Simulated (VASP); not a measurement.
# Si15GeC16 (a cell with a defect) in VASP: single point with PBEsol

Aim: the single point of Si15GeC16 (a cell with a defect) with PBEsol.

Program: VASP 6.6.1. These are calculated values, not measurements. Logs are shortened: lines on timing, memory, paths and dates and some standing lists are left out, and cuts for length are marked.

### 1 The cell of the first run

The cell holds a defect, 64 atoms: a = 8.714 Å, b = 8.714 Å, c = 8.714 Å, α = 90.00°, β = 90.00°, γ = 90.00°.

### 2 Single point, PBEsol

INCAR reads:

```
SYSTEM = Si15GeC16
PREC = Accurate ; ENCUT = 520
EDIFF = 1E-6 ; ISMEAR = -1
SIGMA = 0.05 ; LREAL = Auto
LASPH = .True. ; NELM = 120
ALGO = Normal ; ISIF = 2
LWAVE = .False. ; LCHARG = .False.
GGA = PS ; NBANDS = 176
GGA_COMPAT = .False.
```

KPOINTS reads:

```
Automatic mesh
0
Gamma
  1 1 1
  0 0 0
```

POSCAR reads:

```
Si15GeC16
1.0
    8.7137060000      0.0000000000      0.0000000000
    0.0000000000      8.7137060000      0.0000000000
    0.0000000000      0.0000000000      8.7137060000
Si Ge C
30 2 32
Direct
    0.9987250000      0.9991490000      0.0000240000
    0.9997280000      0.0001330000      0.4999900000
    0.9986790000      0.5014760000      0.9995830000
    0.9996950000      0.5003500000      0.4997340000
    0.5010300000      0.9990720000      0.9995700000
    0.4999350000      0.0001460000      0.4997300000
    0.5010660000      0.5014770000      0.0001150000
    0.2487230000      0.2491270000      0.5000450000
    0.2496830000      0.7503830000      0.9997220000
    0.2486590000      0.7514510000      0.4995780000
    0.7499720000      0.2501300000      0.9996910000
    0.7510390000      0.2491240000      0.4995900000
    0.7500090000      0.7504230000      0.0000330000
    0.7511010000      0.7514680000      0.5000930000
    0.2493530000      0.9991580000      0.2508400000
    0.2498500000      0.9990120000      0.7488710000
    0.2489580000      0.5016140000      0.2499470000
    0.2483170000      0.5010800000      0.7497920000
    0.7498720000      0.0000130000      0.2498520000
    0.7500380000      0.0002440000      0.7498220000
    0.7511630000      0.5000680000      0.2487770000
    0.7509670000      0.5006130000      0.7509680000
    0.9987460000      0.2497900000      0.2508360000
    0.9985700000      0.2503040000      0.7488610000
    0.9996120000      0.7502670000      0.2498500000
    0.9997910000      0.7504670000      0.7498340000
    0.5012210000      0.2494000000      0.2499590000
    0.5006510000      0.2487720000      0.7497660000
    0.4996230000      0.7515430000      0.2487440000
    0.5002060000      0.7513680000      0.7509650000
    0.5002050000      0.5005990000      0.5001910000
    0.2499200000      0.2503720000      0.0001180000
    0.1205740000      0.1209960000      0.1291440000
    0.1244110000      0.1248270000      0.6252800000
    0.1244270000      0.6256040000      0.1244750000
    0.1249210000      0.6261110000      0.6244890000
    0.6251880000      0.1248380000      0.1244730000
    0.6256880000      0.1253770000      0.6244800000
    0.6257650000      0.6261750000      0.1253330000
    0.6297830000      0.6301790000      0.6297050000
    0.3797350000      0.3801510000      0.1298190000
    0.3705920000      0.3710290000      0.6293510000
    0.3748860000      0.8761720000      0.1244670000
    0.3751940000      0.8748130000      0.6244900000
    0.8757550000      0.3753220000      0.1244680000
    0.8743650000      0.3756210000      0.6244840000
    0.8745240000      0.8749280000      0.1252410000
    0.8756620000      0.8760870000      0.6252290000
    0.3750040000      0.1254270000      0.3749650000
    0.3790310000      0.1203730000      0.8712170000
    0.3708140000      0.6303170000      0.3712800000
    0.3750080000      0.6254120000      0.8749760000
    0.8750870000      0.1246730000      0.3755160000
    0.8750870000      0.1253830000      0.8750620000
    0.8749600000      0.6255000000      0.3750640000
    0.8750740000      0.6262930000      0.8755830000
    0.1250060000      0.3754210000      0.3749770000
    0.1199320000      0.3794770000      0.8712060000
    0.1242500000      0.8754780000      0.3755100000
    0.1249490000      0.8755110000      0.8750860000
    0.6299290000      0.3712420000      0.3712780000
    0.6249790000      0.3754330000      0.8749570000
    0.6250920000      0.8753560000      0.3750690000
    0.6258760000      0.8755080000      0.8755710000
```

Potentials or basis: VASP PAW PBE potentials, release 64 (Si, Ge_d, C).

Started as:

```sh
$ cat potpaw_PBE.64/Si/POTCAR potpaw_PBE.64/Ge_d/POTCAR potpaw_PBE.64/C/POTCAR > POTCAR
$ mpirun -np 1 vasp_gam > vasp.out
```

OUTCAR:

```text
SYSTEM = Si15GeC16
   PREC = Accurate
   ENCUT = 520
   EDIFF = 1E-6
   ISMEAR = -1
   LREAL = Auto
   LASPH = .True.
   NELM = 120
   ISIF = 2
   GGA = PS

 ion  position               nearest neighbor table
   1  0.999  0.999  0.000-  33 1.88  47 1.88  60 1.89  54 1.89  13 3.06  19 3.07  25 3.07  26 3.07
                            20 3.07   9 3.08  11 3.08  15 3.09  23 3.09  16 3.09  24 3.10
   2  1.000  0.000  0.500-  48 1.88  53 1.88  59 1.88  34 1.88  14 3.06  10 3.07  12 3.07   8 3.07
                            15 3.07  23 3.07  16 3.07  24 3.07  26 3.08  20 3.08  19 3.08  25 3.08
   3  0.999  0.501  1.000-  58 1.87  56 1.87  45 1.88  35 1.89  22 3.06  21 3.06  13 3.07  26 3.07
                            25 3.07  18 3.08   9 3.08  11 3.08  17 3.08  24 3.09  23 3.10
   4  1.000  0.500  0.500-  55 1.88  46 1.89  57 1.89  36 1.89  18 3.07  17 3.07  24 3.08  23 3.08
                            21 3.08  14 3.08  25 3.08  12 3.08  22 3.08  10 3.08  26 3.08   8 3.08
   5  0.501  0.999  1.000-  50 1.87  64 1.87  43 1.88  37 1.89  30 3.06  29 3.06  13 3.07  20 3.07
                            19 3.08  28 3.08  11 3.08   9 3.08  27 3.09  16 3.09  15 3.10
   6  0.500  0.000  0.500-  63 1.88  44 1.89  49 1.89  38 1.89  28 3.07  27 3.07  16 3.08  15 3.08
                            29 3.08  19 3.08  14 3.08  10 3.08  30 3.08  12 3.08  20 3.08   8 3.08
   7  0.501  0.501  0.000-  41 1.87  39 1.88  62 1.89  52 1.89  13 3.07  29 3.07  21 3.07  30 3.07
                            22 3.07  11 3.08   9 3.08  27 3.09  17 3.09  28 3.10  18 3.10
   8  0.249  0.249  0.500-  42 1.88  34 1.88  49 1.89  57 1.89   2 3.07  16 3.07  24 3.07  15 3.08
                            23 3.08   6 3.08   4 3.08  28 3.09  18 3.09  27 3.10  17 3.10
   9  0.250  0.750  1.000-  60 1.88  35 1.89  52 1.89  43 1.89  29 3.07  17 3.07  18 3.08  30 3.08
[... 75 lines left out ...]
  63  0.625  0.875  0.375-   6 1.88  19 1.88  14 1.89  29 1.89
  64  0.626  0.876  0.876-   5 1.87  13 1.88  30 1.88  20 1.88

  LATTYP: Found a simple cubic cell.
 ALAT       =     8.7137060000

  Lattice vectors:

 A1 = (   8.7137060000,   0.0000000000,   0.0000000000)
 A2 = (   0.0000000000,   8.7137060000,   0.0000000000)
 A3 = (   0.0000000000,   0.0000000000,   8.7137060000)

Analysis of symmetry for initial positions (statically):
=====================================================================
 Subroutine PRICEL returns:
 Original cell was already a primitive cell.

 Routine SETGRP: Setting up the symmetry group for a
 simple cubic supercell.

 Subroutine GETGRP returns: Found  1 space group operations
 (whereof  1 operations were pure point group operations)
 out of a pool of 48 trial point group operations.

The static configuration has the point symmetry C_1 .

Analysis of symmetry for dynamics (positions and initial velocities):
=====================================================================
 Subroutine PRICEL returns:
 Original cell was already a primitive cell.

 Routine SETGRP: Setting up the symmetry group for a
 simple cubic supercell.

 Subroutine GETGRP returns: Found  1 space group operations
 (whereof  1 operations were pure point group operations)
 out of a pool of 48 trial point group operations.

The dynamic configuration has the point symmetry C_1 .

 Subroutine INISYM returns: Found  1 space group operations
 (whereof  1 operations are pure point group operations),
 and found     1 'primitive' translations

----------------------------------------------------------------------------------------

                                     Primitive cell

  volume of cell :     661.6201

  direct lattice vectors                    reciprocal lattice vectors
     8.713706000  0.000000000  0.000000000     0.114761733  0.000000000  0.000000000
     0.000000000  8.713706000  0.000000000     0.000000000  0.114761733  0.000000000
     0.000000000  0.000000000  8.713706000     0.000000000  0.000000000  0.114761733

  length of vectors
     8.713706000  8.713706000  8.713706000     0.114761733  0.114761733  0.114761733

  position of ions in fractional coordinates (direct lattice)
     0.998725000  0.999149000  0.000024000
     0.999728000  0.000133000  0.499990000
[... 140 lines left out ...]
  Cartesian coordinates                     Fractional coordinates (reciprocal lattice)
     0.114761733  0.000000000  0.000000000     1.000000000  0.000000000  0.000000000
     0.000000000  0.114761733  0.000000000     0.000000000  1.000000000  0.000000000
     0.000000000  0.000000000  0.114761733     0.000000000  0.000000000  1.000000000

  Length of vectors
     0.114761733  0.114761733  0.114761733

  Shift w.r.t. Gamma in fractional coordinates (k-lattice)
     0.000000000  0.000000000  0.000000000

 Subroutine IBZKPT returns following result:
 ===========================================

 Found      1 irreducible k-points:

 Following reciprocal coordinates:
            Coordinates               Weight
  0.000000  0.000000  0.000000      1.000000
   k-points           NKPTS =      1   k-points in BZ     NKDIM =      1   number of bands    NBANDS=    176
   number of dos      NEDOS =    301   number of ions     NIONS =     64
   total plane-waves  NPLWV = 343000
   dimension x,y,z NGX =    70 NGY =   70 NGZ =   70
   dimension x,y,z NGXF=   140 NGYF=  140 NGZF=  140
   ions per type =              30   2  32
   NGX,Y,Z   is equivalent  to a cutoff of  13.36, 13.36, 13.36 a.u.
   NGXF,Y,Z  is equivalent  to a cutoff of  26.71, 26.71, 26.71 a.u.
 SYSTEM =  Si15GeC16
   PREC   = accura    normal or accurate (medium, high low for compatibility)
   ISTART =      0    job   : 0-new  1-cont  2-samecut
   ICHARG =      2    charge: 1-file 2-atom 10-const
   ISPIN  =      1    spin polarized calculation?
   LNONCOLLINEAR =      F non collinear calculations
   LSORBIT =      F    spin-orbit coupling
   LASPH  =      T    aspherical Exc in radial PAW
   ENCUT  =  520.0 eV  38.22 Ry    6.18 a.u.  16.20 16.20 16.20*2*pi/ulx,y,z
   NELM   =    120;   NELMIN=  2; NELMDL= -5     # of ELM steps
   EDIFF  = 0.1E-05   stopping-criterion for ELM
   LREAL  =      T    real-space projection
   EDIFFG = 0.1E-04   stopping-criterion for IOM
   NSW    =      0    number of steps for IOM
   IBRION =     -1    ionic relax: 0-MD 1-quasi-New 2-CG
   NFREE  =      0    steps in history (QN), initial steepest desc. (CG)
   ISIF   =      2    stress and relaxation
   ISYM   =      2    0-nonsym 1-usesym 2-fastsym
   POTIM  = 0.5000    time-step for ionic-motion
   TEBEG  =    0.0;   TEEND  =   0.0 temperature during run
   PSTRESS=    0.0 pullay stress
   NELECT =     276.0000    total number of electrons
   NUPDOWN=      -1.0000    fix difference up-down
   EMIN   =  10.00;   EMAX   =-10.00  energy-range for DOS
   EFERMI =   0.00;   METHOD = LEGACY
   ISMEAR =    -1;   SIGMA  =   0.05  broadening in eV -4-tet -1-fermi 0-gaus
   EFERMI_NEDOS =   21; number of points for ismear=-14 and -15
   IALGO  =     38    algorithm
   IMIX   =      4    mixing-type and parameters
     AMIX     =   0.40;   BMIX     =  1.00
     AMIX_MAG =   1.60;   BMIX_MAG =  1.00
  volume/ion in A,a.u.               =      10.34        69.76
  Fermi-wavevector in a.u.,A,eV,Ry     =   1.223230  2.311570 20.358299  1.496293
  Thomas-Fermi vector in A             =   2.358349
   LORBIT       =      0    0 simple, 1 ext, 2 COOP (PROOUT), +10 PAW based schemes
   GGA     = PS    functional components
   LHFCALC =     F    Hartree Fock is set to
   AEXX    =    0.0000 exact exchange contribution
   IVDW    =     0    specifies the selected vdW correction
   LEPSILON=     F    determine dielectric tensor
   LRPA    =     F    only Hartree local field effects (RPA)
 non-spin polarized calculation
  energy-cutoff  :      520.00
  volume of cell :      661.62
 maximum number of plane-waves:      8923
 NGX is ok and might be reduce to    70

 number of electron     275.9999955 magnetization

 Free energy of the ion-electron system (eV)
  ---------------------------------------------------
  ext. energy  EPLUGINS =         0.00000000
  ---------------------------------------------------
  free energy    TOTEN  =      -500.65516071 eV

  energy without entropy =     -500.65511187  energy(sigma->0) =     -500.65513629

 E-fermi :   8.7549     XC(G=0): -11.5666

 val. band max:        8.1712319409   @ k =   0.0000   0.0000   0.0000
 cond. band min:       9.3510683911   @ k =   0.0000   0.0000   0.0000
 fundamental gap:      1.1798364501
 Fermi energy:         8.7549106305

 k-point     1 :       0.0000    0.0000    0.0000
  band No.  band energies     occupation
      1     -15.6279      2.00000
      2     -15.6271      2.00000
      3     -15.6267      2.00000
      4     -15.6260      2.00000
      5     -15.6255      2.00000
      6     -15.6252      2.00000
[... 142 lines left out ...]
    149      12.2177      0.00000
    150      12.3477      0.00000
 [bands above 150 left out]

------------------------ aborting loop because EDIFF is reached ----------------------------------------

  FORCE on cell =-STRESS in cart. coord.  units (eV):
  Direction    XX          YY          ZZ          XY          YZ          ZX
  --------------------------------------------------------------------------------------
  -------------------------------------------------------------------------------------
  Total       10.7191105     10.7139163     10.5527873     -0.4875344     -0.4567930     -0.4638261
  in kB       25.9573661     25.9447878     25.5545983     -1.1806118     -1.1061685     -1.1232000
  external PRESSURE =      25.8189174 kB  Pullay stress =       0.0000000 kB

 VOLUME and BASIS-vectors are now :
 -----------------------------------------------------------------------------
  energy-cutoff  :      520.00
  volume of cell :      661.62
      direct lattice vectors                 reciprocal lattice vectors
     8.713706000  0.000000000  0.000000000     0.114761733  0.000000000  0.000000000
     0.000000000  8.713706000  0.000000000     0.000000000  0.114761733  0.000000000
     0.000000000  0.000000000  8.713706000     0.000000000  0.000000000  0.114761733

 POSITION                                       TOTAL-FORCE (eV/Angst)
 -----------------------------------------------------------------------------------
      8.70260      8.70629      0.00021         0.014289      0.014713      0.059976
      8.71134      0.00116      4.35677         0.037288      0.039260      0.035545
      8.70220      4.36971      8.71007         0.039824      0.023903      0.017190
      8.71105      4.35990      4.35454         0.035577      0.041024      0.035550
      4.36583      8.70562      8.70996         0.027638      0.046890      0.019237
      4.35629      0.00127      4.35450         0.042752      0.026778      0.034747
[... 56 lines left out ...]
      5.44687      7.62759      3.26824        -0.030018     -0.038871     -0.073744
      5.45370      7.62892      7.62947        -0.044157     -0.043782     -0.075942
 -----------------------------------------------------------------------------------
    total drift:                               -0.008366     -0.010536      0.008666

  FREE ENERGIE OF THE ION-ELECTRON SYSTEM (eV)
  ---------------------------------------------------
  free  energy   TOTEN  =      -500.6551607084 eV

  energy  without entropy=     -500.6551118653  energy(sigma->0) =     -500.65513629
```

Run time: 5.4 min. Hardware: 1 thread of Intel Xeon 8481C, shared host; peak memory 0.66 GiB.

Results:

```yaml
Free_energy: -500.6552 eV
Pressure: 2.6 GPa
Largest_force: 0.118 eV/Å
Band_gap_on_the_k_mesh: 1.18 eV
```

Forces on the atoms (eV/Å):
```
Si   0.014  0.015  0.060
Si   0.037  0.039  0.036
Si   0.040  0.024  0.017
Si   0.036  0.041  0.036
Si   0.028  0.047  0.019
Si   0.043  0.027  0.035
Si   0.047  0.048  0.061
Si   0.013  0.017  0.062
Si   0.038  0.037  0.037
Si   0.039  0.033  0.017
Si   0.033  0.033  0.043
Si   0.033  0.028  0.012
Si   0.038  0.041  0.035
Si   0.038  0.051  0.059
Si   0.019  0.045  0.033
Si   0.064  0.015  0.016
Si   0.042  0.078  0.029
Si   0.019  0.013  0.034
Si   0.030  0.032  0.037
Si   0.043  0.036  0.041
Si   0.025  0.018  0.044
Si   0.040  0.064  0.045
Si   0.043  0.016  0.035
Si   0.019  0.057  0.015
Si   0.031  0.035  0.036
Si   0.041  0.043  0.042
Si   0.077  0.037  0.024
Si   0.010  0.013  0.039
Si   0.021  0.033  0.052
Si   0.062  0.046  0.041
Ge   0.014  0.019  0.011
Ge   0.015  0.010  0.015
C   -0.010 -0.007  0.029
C   -0.034 -0.028 -0.009
C   -0.026 -0.048  0.016
C   -0.033 -0.035  0.000
C   -0.048 -0.025  0.012
C   -0.036 -0.033  0.001
C   -0.037 -0.045 -0.015
C   -0.073 -0.071 -0.041
C   -0.077 -0.078 -0.043
C    0.001  0.001  0.023
C   -0.039 -0.048  0.010
C   -0.048 -0.035  0.013
C   -0.048 -0.041  0.009
C   -0.032 -0.047  0.017
C   -0.031 -0.031 -0.011
C   -0.049 -0.047 -0.010
C   -0.045 -0.028 -0.084
C    0.008 -0.012 -0.047
C   -0.016 -0.005 -0.051
C   -0.036 -0.035 -0.080
C   -0.044 -0.030 -0.068
C   -0.034 -0.037 -0.079
C   -0.038 -0.027 -0.073
C   -0.041 -0.046 -0.074
C   -0.030 -0.043 -0.083
C   -0.014  0.008 -0.042
C   -0.027 -0.047 -0.078
C   -0.039 -0.033 -0.082
C   -0.009 -0.019 -0.050
C   -0.033 -0.034 -0.077
C   -0.030 -0.039 -0.074
C   -0.044 -0.044 -0.076
```

Caveat: the k points lie up to 0.72 Å⁻¹ apart; the PAW data sets were made with another functional, which shifts forces and pressure a little.
